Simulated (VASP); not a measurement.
# Sb2TeWCl6 (a cell with a defect) in VASP: single point with r2SCAN

Aim: the single point of Sb2TeWCl6 (a cell with a defect) with r2SCAN.

All numbers are computed with VASP 6.6.1; they aren't measurements. Logs are shortened: lines on timing, memory, paths and dates and some standing lists are left out, and cuts for length are marked.

**1. The cell of the first run**

The cell holds a defect, 10 atoms: a = 7.170 Å, b = 7.158 Å, c = 7.140 Å, α = 59.69°, β = 60.11°, γ = 59.61°.

**2. Single point, r2SCAN**

POSCAR

```
Sb2TeWCl6
1.0
    0.0033570000      5.0474350000      5.0924870000
    5.0530840000      0.0261250000      5.0697190000
    5.0631660000      5.0347490000      0.0160430000
W Sb Cl Te
1 2 6 1
Direct
    0.0157960000      0.9384620000      0.0212970000
    0.2724040000      0.2016780000      0.2521530000
    0.7497530000      0.7739460000      0.7543150000
    0.2450050000      0.7668700000      0.7346930000
    0.7052810000      0.2461510000      0.7837130000
    0.7451150000      0.2546180000      0.2401820000
    0.2522030000      0.7524950000      0.2567400000
    0.8358980000      0.7228540000      0.2021560000
    0.2354180000      0.2060510000      0.8088920000
    0.5939180000      0.4700390000      0.4282360000
```

INCAR.step1

```
  ALGO = Normal
  EDIFF = 1E-4
  ENCUT = 520
  GGA = PE
  ISMEAR = -5
  LASPH = T
  LCHARG = F
  LMAXMIX = 4
  LREAL = F
  LWAVE = T
  NELM = 100
  PREC = Accurate
  SIGMA = 0.1
```

INCAR.step2

```
  ALGO = Normal
  EDIFF = 1E-6
  ENCUT = 520
  ISIF = 2
  ISMEAR = -5
  ISTART = 1
  LASPH = T
  LCHARG = F
  LMAXMIX = 4
  LMIXTAU = T
  LORBIT = 11
  LREAL = F
  LWAVE = F
  METAGGA = R2SCAN
  NELM = 100
  PREC = Accurate
  SIGMA = 0.1
```

KPOINTS

```
k-points
0
Gamma
  3 3 3
```

Potentials or basis: VASP PAW PBE potentials, release 64 (W_sv, Sb, Cl, Te).

On the command line:

```bash
$ cat potpaw_PBE.64/W_sv/POTCAR potpaw_PBE.64/Sb/POTCAR potpaw_PBE.64/Cl/POTCAR potpaw_PBE.64/Te/POTCAR > POTCAR
$ cp INCAR.step1 INCAR
$ mpirun -np 1 vasp_std > vasp.out
$ cp INCAR.step2 INCAR
$ mpirun -np 1 vasp_std > vasp.out
```

OUTCAR:

```text
EDIFF = 1E-6
   ENCUT = 520
   ISIF = 2
   ISMEAR = -5
   ISTART = 1
   LASPH = T
   LORBIT = 11
   LREAL = F
   METAGGA = R2SCAN
   NELM = 100
   PREC = Accurate

 ion  position               nearest neighbor table
   1  0.016  0.938  0.021-   8 2.01   4 2.35   7 2.40   9 2.49   6 2.73   5 2.78
   2  0.272  0.202  0.252-
   3  0.750  0.774  0.754-
   4  0.245  0.767  0.735-   1 2.35  10 3.07
   5  0.705  0.246  0.784-  10 2.50   1 2.78
   6  0.745  0.255  0.240-  10 2.07   1 2.73
   7  0.252  0.752  0.257-   1 2.40  10 2.66
   8  0.836  0.723  0.202-   1 2.01  10 2.52
   9  0.235  0.206  0.809-   1 2.49
  10  0.594  0.470  0.428-   6 2.07   5 2.50   8 2.52   7 2.66   4 3.07

  LATTYP: Found a triclinic cell.
 ALAT       =     7.1403504686
 B/A-ratio  =     1.4163036128
 C/A-ratio  =     1.0041634782
 COS(alpha) =     0.0009313775
 COS(beta)  =     0.4982972611
 COS(gamma) =     0.7100268289

  Lattice vectors:

 A1 = (  -5.0631660000,  -5.0347490000,  -0.0160430000)
 A2 = ( -10.1128930000,  -0.0134390000,   0.0067250000)
 A3 = (  -0.0033570000,  -5.0474350000,  -5.0924870000)

Analysis of symmetry for initial positions (statically):
=====================================================================
 Subroutine PRICEL returns:
 Original cell was already a primitive cell.

 Routine SETGRP: Setting up the symmetry group for a
 triclinic supercell.

 Subroutine GETGRP returns: Found  1 space group operations
 (whereof  1 operations were pure point group operations)
 out of a pool of  2 trial point group operations.

The static configuration has the point symmetry C_1 .

Analysis of symmetry for dynamics (positions and initial velocities):
=====================================================================
 Subroutine PRICEL returns:
 Original cell was already a primitive cell.

 Routine SETGRP: Setting up the symmetry group for a
 triclinic supercell.

 Subroutine GETGRP returns: Found  1 space group operations
 (whereof  1 operations were pure point group operations)
 out of a pool of  2 trial point group operations.

The dynamic configuration has the point symmetry C_1 .

 Subroutine INISYM returns: Found  1 space group operations
 (whereof  1 operations are pure point group operations),
 and found     1 'primitive' translations

----------------------------------------------------------------------------------------

                                     Primitive cell

  volume of cell :     257.9513

  direct lattice vectors                    reciprocal lattice vectors
     0.003357000  5.047435000  5.092487000    -0.098950249  0.099196104  0.098114397
     5.053084000  0.026125000  5.069719000     0.099082345 -0.099957065  0.099007454
     5.063166000  5.034749000  0.016043000     0.098685440  0.099692257 -0.098875358

  length of vectors
     7.170079162  7.157959986  7.140350469     0.171048103  0.172079057  0.171620799

  position of ions in fractional coordinates (direct lattice)
     0.015796000  0.938462000  0.021297000
     0.272404000  0.201678000  0.252153000
     0.749753000  0.773946000  0.754315000
     0.245005000  0.766870000  0.734693000
     0.705281000  0.246151000  0.783713000
     0.745115000  0.254618000  0.240182000
     0.252203000  0.752495000  0.256740000
     0.835898000  0.722854000  0.202156000
     0.235418000  0.206051000  0.808892000
     0.593918000  0.470039000  0.428236000

  ion indices of the primitive-cell ions
   primitive index   ion index
                 1           1
                 2           2
                 3           3
                 4           4
                 5           5
                 6           6
                 7           7
                 8           8
                 9           9
                10          10

----------------------------------------------------------------------------------------

 KPOINTS: k-points

Automatic generation of k-mesh.
 Grid dimensions read from file:
 generate k-points for:    3    3    3

 Generating k-lattice:

  Cartesian coordinates                     Fractional coordinates (reciprocal lattice)
    -0.032983416  0.033065368  0.032704799     0.333333333  0.000000000  0.000000000
     0.033027448 -0.033319022  0.033002485     0.000000000  0.333333333 -0.000000000
     0.032895147  0.033230752 -0.032958453    -0.000000000  0.000000000  0.333333333

  Length of vectors
     0.057016034  0.057359686  0.057206933

  Shift w.r.t. Gamma in fractional coordinates (k-lattice)
     0.000000000  0.000000000  0.000000000

 TETIRR: Found     78 inequivalent tetrahedra from      162

 Subroutine IBZKPT returns following result:
 ===========================================

 Found     14 irreducible k-points:

 Following reciprocal coordinates:
            Coordinates               Weight
  0.000000  0.000000  0.000000      1.000000
  0.333333  0.000000  0.000000      2.000000
 -0.000000  0.333333 -0.000000      2.000000
  0.333333  0.333333  0.000000      2.000000
 -0.333333  0.333333 -0.000000      2.000000
  0.000000 -0.000000  0.333333      2.000000
  0.333333 -0.000000  0.333333      2.000000
 -0.333333 -0.000000  0.333333      2.000000
 -0.000000  0.333333  0.333333      2.000000
  0.333333  0.333333  0.333333      2.000000
 -0.333333  0.333333  0.333333      2.000000
 -0.000000 -0.333333  0.333333      2.000000
  0.333333 -0.333333  0.333333      2.000000
 -0.333333 -0.333333  0.333333      2.000000
   k-points           NKPTS =     14   k-points in BZ     NKDIM =     14   number of bands    NBANDS=     43
   number of dos      NEDOS =    301   number of ions     NIONS =     10
   total plane-waves  NPLWV = 157464
   dimension x,y,z NGX =    54 NGY =   54 NGZ =   54
   dimension x,y,z NGXF=   108 NGYF=  108 NGZF=  108
   ions per type =               1   2   6   1
   NGX,Y,Z   is equivalent  to a cutoff of  12.52, 12.54, 12.57 a.u.
   NGXF,Y,Z  is equivalent  to a cutoff of  25.04, 25.08, 25.15 a.u.
 SYSTEM =  unknown system
   PREC   = accura    normal or accurate (medium, high low for compatibility)
   ISTART =      1    job   : 0-new  1-cont  2-samecut
   ICHARG =      0    charge: 1-file 2-atom 10-const
   ISPIN  =      1    spin polarized calculation?
   LNONCOLLINEAR =      F non collinear calculations
   LSORBIT =      F    spin-orbit coupling
   LASPH  =      T    aspherical Exc in radial PAW
   ENCUT  =  520.0 eV  38.22 Ry    6.18 a.u.  13.33 13.31 13.28*2*pi/ulx,y,z
   NELM   =    100;   NELMIN=  2; NELMDL=  0     # of ELM steps
   EDIFF  = 0.1E-05   stopping-criterion for ELM
   LREAL  =      F    real-space projection
   EDIFFG = 0.1E-04   stopping-criterion for IOM
   NSW    =      0    number of steps for IOM
   IBRION =     -1    ionic relax: 0-MD 1-quasi-New 2-CG
   NFREE  =      0    steps in history (QN), initial steepest desc. (CG)
   ISIF   =      2    stress and relaxation
   ISYM   =      2    0-nonsym 1-usesym 2-fastsym
   POTIM  = 0.5000    time-step for ionic-motion
   TEBEG  =    0.0;   TEEND  =   0.0 temperature during run
   PSTRESS=    0.0 pullay stress
   NELECT =      72.0000    total number of electrons
   NUPDOWN=      -1.0000    fix difference up-down
   EMIN   =  10.00;   EMAX   =-10.00  energy-range for DOS
   EFERMI =   0.00;   METHOD = LEGACY
   ISMEAR =    -5;   SIGMA  =   0.10  broadening in eV -4-tet -1-fermi 0-gaus
   EFERMI_NEDOS =   21; number of points for ismear=-14 and -15
   IALGO  =     38    algorithm
   IMIX   =      4    mixing-type and parameters
     AMIX     =   0.40;   BMIX     =  1.00
     AMIX_MAG =   1.60;   BMIX_MAG =  1.00
  volume/ion in A,a.u.               =      25.80       174.07
  Fermi-wavevector in a.u.,A,eV,Ry     =   1.069892  2.021802 15.574153  1.144668
  Thomas-Fermi vector in A             =   2.205585
   LORBIT       =     11    0 simple, 1 ext, 2 COOP (PROOUT), +10 PAW based schemes
   METAGGA = R2SCAN    functional components
   LHFCALC =     F    Hartree Fock is set to
   AEXX    =    0.0000 exact exchange contribution
   IVDW    =     0    specifies the selected vdW correction
   LEPSILON=     F    determine dielectric tensor
   LRPA    =     F    only Hartree local field effects (RPA)
 non-spin polarized calculation
 Fermi weights with tetrahedron method with Bloechl corrections
  energy-cutoff  :      520.00
  volume of cell :      257.95
 maximum number of plane-waves:      6959
 NGX is ok and might be reduce to    54
   NGX = 27   NGY = 27   NGZ = 27

 number of electron      72.0000001 magnetization

 Free energy of the ion-electron system (eV)
  ---------------------------------------------------
  ext. energy  EPLUGINS =         0.00000000
  ---------------------------------------------------
  free energy    TOTEN  =      -158.69154439 eV

  energy without entropy =     -158.69154439  energy(sigma->0) =     -158.69154439

 E-fermi :   5.0346     XC(G=0):  -9.6792

 val. band max:        4.9986206738   @ k =   0.3333  -0.0000   0.3333
 cond. band min:       4.9888387289   @ k =  -0.3333   0.3333   0.3333
 fundamental gap:     -0.0097819449
 Fermi energy:         5.0346251747

 k-point     1 :       0.0000    0.0000    0.0000
  band No.  band energies     occupation
      1     -71.7487      2.00000
      2     -35.6995      2.00000
      3     -35.3833      2.00000
      4     -35.2682      2.00000
      5     -14.9398      2.00000
      6     -13.6879      2.00000
[... 633 lines left out ...]
     42       5.9677      0.00000
     43       6.1533      0.00000

------------------------ aborting loop because EDIFF is reached ----------------------------------------

  FORCE on cell =-STRESS in cart. coord.  units (eV):
  Direction    XX          YY          ZZ          XY          YZ          ZX
  --------------------------------------------------------------------------------------
  -------------------------------------------------------------------------------------
  Total       13.0865249      1.9680562     23.8010229      1.8936244      0.2803110      3.7761283
  in kB       81.2825329     12.2239167    147.8320207     11.7616086      1.7410569     23.4541464
  external PRESSURE =      80.4461568 kB  Pullay stress =       0.0000000 kB

 VOLUME and BASIS-vectors are now :
 -----------------------------------------------------------------------------
  energy-cutoff  :      520.00
  volume of cell :      257.95
      direct lattice vectors                 reciprocal lattice vectors
     0.003357000  5.047435000  5.092487000    -0.098950249  0.099196104  0.098114397
     5.053084000  0.026125000  5.069719000     0.099082345 -0.099957065  0.099007454
     5.063166000  5.034749000  0.016043000     0.098685440  0.099692257 -0.098875358

 POSITION                                       TOTAL-FORCE (eV/Angst)
 -----------------------------------------------------------------------------------
      4.85001      0.21147      4.83852         0.124799     -0.025521      6.480360
      2.29670      2.64974      2.41371        -0.106196      0.101144     -0.158779
      7.73255      7.60234      7.75390        -0.170761      0.066720     -0.272050
      7.59575      4.95568      5.14729         0.977361     -0.147701      0.159787
      5.21426      7.51209      4.85212         0.415641      2.398556     -0.333782
      2.50519      4.97683      5.08918        -7.202338     -0.888270     -1.656025
      5.10318      2.58526      5.10340         0.355669     -1.967646     -0.516350
      4.67900      5.25583      7.92471        -0.092057      0.177234     -1.876645
      5.13754      5.26621      2.25646        -0.038880     -0.209052     -0.511337
      4.54537      5.16610      5.41436         5.736763      0.494537     -1.315178
 -----------------------------------------------------------------------------------
    total drift:                                0.000090     -0.000414     -0.000379

  FREE ENERGIE OF THE ION-ELECTRON SYSTEM (eV)
  ---------------------------------------------------
  free  energy   TOTEN  =      -158.6915443919 eV

  energy  without entropy=     -158.6915443919  energy(sigma->0) =     -158.69154439

 total charge

# of ion       s       p       d       tot
------------------------------------------
    1        2.286   6.235   3.499  12.020
    2        1.250   0.983   0.008   2.241
    3        1.243   1.008   0.006   2.257
    4        1.621   3.496   0.000   5.117
    5        1.636   3.459   0.000   5.094
    6        1.634   3.564   0.000   5.198
    7        1.630   3.486   0.000   5.115
    8        1.651   3.536   0.000   5.187
    9        1.621   3.496   0.000   5.117
   10        1.495   1.798   0.146   3.439
--------------------------------------------------
tot         16.067  31.061   3.659  50.786
```

Run time: 19 min. Hardware: 1 thread of Intel Xeon Platinum 8488C (Sapphire Rapids), shared host; peak memory 0.52 GiB.

What came out:

```yaml
Free_energy: -158.6915 eV
Pressure: 8.0 GPa
Largest_force: 7.443 eV/Å
Band_gap_on_the_k_mesh: zero (band 36 reaches 5.42 eV, above the bottom of band 37 at 4.99 eV)
Valence_electrons_inside_the_program's_atomic_spheres: W 12.02; Sb 2.24, 2.26; Cl 5.12, 5.09, 5.20, 5.19; Te 3.44
```

Forces on the atoms (eV/Å):
```
W    0.125 -0.026  6.480
Sb  -0.106  0.101 -0.159
Sb  -0.171  0.067 -0.272
Cl   0.977 -0.148  0.160
Cl   0.416  2.399 -0.334
Cl  -7.202 -0.888 -1.656
Cl   0.356 -1.968 -0.516
Cl  -0.092  0.177 -1.877
Cl  -0.039 -0.209 -0.511
Te   5.737  0.495 -1.315
```

Caveat: the k points lie up to 0.36 Å⁻¹ apart; the PAW data sets were made with another functional, which shifts forces and pressure a little; spin-orbit coupling is left out, which moves the levels of the heavy elements; tetrahedron occupations give inexact forces and stress in metals.
